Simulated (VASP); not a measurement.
In3H: single point with PBE

The system is In3H.

```
In H
1.0
     4.34518    0.00000    0.00000
     0.00000    4.34518    0.00000
     0.00000    0.00000    4.34518
In H
3 1
Direct
  0.00000 0.50000 0.50000
  0.50000 0.00000 0.50000
  0.50000 0.50000 0.00000
  0.00000 0.00000 0.00000
```

```yaml
Program: VASP 6.6.1
Task: single point
Functional: PBE
Potentials_or_basis: VASP PAW PBE potentials, release 64 (In_d, H)
Cutoff: 500 eV
k_mesh: 4 × 4 × 4
Occupations: fermi-dirac, width 0.1 eV
Spin: no spin polarisation
```

| Item | Value |
| --- | --- |
| Pressure | 5.5 GPa |
| Band gap on the k mesh | zero (bands 20 and 21 overlap by 3.68 eV) |

Levels at points of the mesh, in eV from the Fermi level:
```csv
k point,band 16,band 17,band 18,band 19,band 20,band 21,band 22,band 23,band 24,band 25
"(0.00, 0.00, 0.00)",-9.67,-1.27,-1.27,-1.27,-0.86,-0.72,-0.72,5.99,5.99,5.99
"(0.50, 0.00, 0.00)",-8.01,-6.93,-0.43,0.09,0.40,0.40,2.47,2.47,2.75,3.29
"(0.00, 0.50, 0.00)",-8.01,-6.93,-0.43,0.09,0.40,0.40,2.47,2.47,2.75,3.29
"(0.00, 0.00, 0.50)",-8.01,-6.93,-0.43,0.09,0.40,0.40,2.47,2.47,2.75,3.29
"(0.50, 0.50, 0.00)",-6.29,-5.28,-5.28,-3.95,1.63,2.75,2.79,3.23,3.23,4.40
"(0.00, 0.50, 0.50)",-6.29,-5.28,-5.28,-3.95,1.63,2.75,2.79,3.23,3.23,4.40
"(0.50, 0.00, 0.50)",-6.29,-5.28,-5.28,-3.95,1.63,2.75,2.79,3.23,3.23,4.40
"(0.50, 0.50, 0.50)",-4.09,-3.76,-3.76,-3.76,-2.05,-2.05,-2.05,-1.98,10.72,10.72
```

Wall time 61 s on 1 thread of Intel(R) Xeon(R) Platinum 8259CL CPU @ 2.50GHz (Skylake/Cascade Lake), with other jobs on the host, peak memory 0.21 GiB.

Caveat: the k points lie up to 0.36 Å⁻¹ apart, too coarse for converged energies and pressures of a metal; spin-orbit coupling is left out, which moves the levels of the heavy elements.
